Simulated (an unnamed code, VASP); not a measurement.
## CsLa4: VASP beside the unnamed code

The input INCAR:

```
  PREC = Accurate
  ENCUT = 600
  EDIFF = 1E-7
  ISMEAR = 0
  SIGMA = 0.1
  LREAL = F
  LASPH = T
  NELM = 60
  ALGO = Normal
  ISIF = 3
  LWAVE = F
  LCHARG = F
  GGA = PE
  IBRION = 2
  NSW = 90
  EDIFFG = -0.04
```

KPOINTS

```
regular mesh
0
Gamma
  4 4 4
```

The input POSCAR:

```
CsLa4
1.0
   -3.6142157500      3.6142157500      3.6142157500
    3.6142157500     -3.6142157500      3.6142157500
    3.6142157500      3.6142157500     -3.6142157500
Cs La
1 4
Direct
    0.0000000000      0.0000000000      0.0000000000
    0.5000000000      0.5000000000      0.5000000000
    0.0000000000      0.0000000000      0.5000000000
    0.0000000000      0.5000000000      0.0000000000
    0.5000000000      0.0000000000      0.0000000000
```

Input for the unnamed code:

```yaml
crystal:
  lattice:
    - [-3.61421575, 3.61421575, 3.61421575]
    - [3.61421575, -3.61421575, 3.61421575]
    - [3.61421575, 3.61421575, -3.61421575]
  atoms:
    - { symbol: Cs, position: [0.0, 0.0, 0.0] }
    - { symbol: La, position: [0.5, 0.5, 0.5] }
    - { symbol: La, position: [0.0, 0.0, 0.5] }
    - { symbol: La, position: [0.0, 0.5, 0.0] }
    - { symbol: La, position: [0.5, 0.0, 0.0] }
basis:
  ecutwfc: 420
kpoints:
  mp_grid: { grid: [4, 4, 4] }
hamiltonian:
  xc: pbe
scf:
  occupations: { method: gaussian, width: 0.1 }
  lower_state_search: "off"
output:
  forces: true
  stress: true
  eigenvalues: true
relax:
  adjacent_minimum: "off"
  f_tol: 0.04
  max_steps: 70
  cell: { stress_tol: 0.4 }
```

Alike in both runs: task relaxation of cell and atoms; functional PBE; k mesh 4 × 4 × 4; occupations gaussian, width 0.1 eV; no spin polarisation.

```csv
,VASP,unnamed code
version,VASP 6.6.1,unnamed code
potentials or method,"VASP PAW PBE potentials, release 64 (Cs_sv, La)","scalar-relativistic, plane waves, PAW"
plane-wave cutoff (eV),600,420
valence electrons in the cell,53,53
```

|  | VASP | unnamed code | unnamed code less VASP |
| --- | --- | --- | --- |
| gap on the k mesh at the Fermi level, each at its own relaxed structure (eV) | none | none | - |
| relaxed volume (Å³/atom) | 43.03 | 42.33 | -0.692 |
| relaxed length of the cell vector where the two differ most in proportion (Å) | 6.538 | 6.503 | -0.0352 |

A gap of «none» marks a metal or a gap that the smearing closes.

Spin-orbit coupling is off throughout.

Time and hardware:

- unnamed code: 15 s of wall time on 1 thread of an Arm Neoverse V2, started by `dft run input.yaml --threads 1 --pin off --max-ram 2560MiB --backend cpu --events-out ev --progress --plain --runs-dir out`.

Each time is that of a single run on a shared host, so it is rough. The unnamed code's time covers its whole relaxation, of 4 steps. The unnamed code was a development build.
